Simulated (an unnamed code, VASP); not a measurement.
## Two plane-wave programs on AlN

```
CELL_PARAMETERS angstrom
2.78361 0.00000 0.00000
0.00000 2.78361 0.00000
0.00000 0.00000 2.78361
ATOMIC_POSITIONS crystal
Al 0.00000 0.00000 0.00000
N 0.50000 0.50000 0.50000
```

Alike in both runs: task relaxation of cell and atoms; functional r2SCAN; k mesh 6 × 6 × 6; occupations gaussian, width 0.1 eV; no spin polarisation.

|  | VASP | unnamed code |
| --- | --- | --- |
| version | VASP 6.6.1 | unnamed code |
| potentials or method | VASP PAW PBE potentials, release 64 (Al, N), cutoff 600 eV | scalar-relativistic, plane waves, PAW |
| valence electrons in the cell | 8 | 8 |

```tsv
	VASP	unnamed code	unnamed code less VASP
gap on the k mesh at the Fermi level, each at its own relaxed structure (eV)	none	none	-
relaxed volume (Å³/atom)	8.61	8.63	+0.018
relaxed cell length with the largest relative difference (Å)	2.582	2.584	+0.0018
```

VASP's potentials were made for PBE, not for r2SCAN. A gap of «none» marks a metal or a gap that the smearing closes.

The k mesh is coarse, so the values compare programs but aren't converged. Noted on VASP's run: the volume moved by over 15 %.

Run times:

|  | VASP | unnamed code |
| --- | --- | --- |
| wall time | not given | 6.5 s |
| run on | 1 core | 1 thread |
| processor | Intel Xeon Platinum 8488C (Sapphire Rapids) | Arm Neoverse V2 |
| launch command | `mpirun -np 1 vasp_std > vasp.out` | `dft run input.yaml --threads 1 --pin off --max-ram 3072MiB --backend cpu --events-out ev --progress --plain --runs-dir out` |

Each run was timed once on a host shared with other jobs, which can slow it. The unnamed code's time covers its whole relaxation, of 6 steps. The unnamed code was a development build. These times show the scale of the cost.
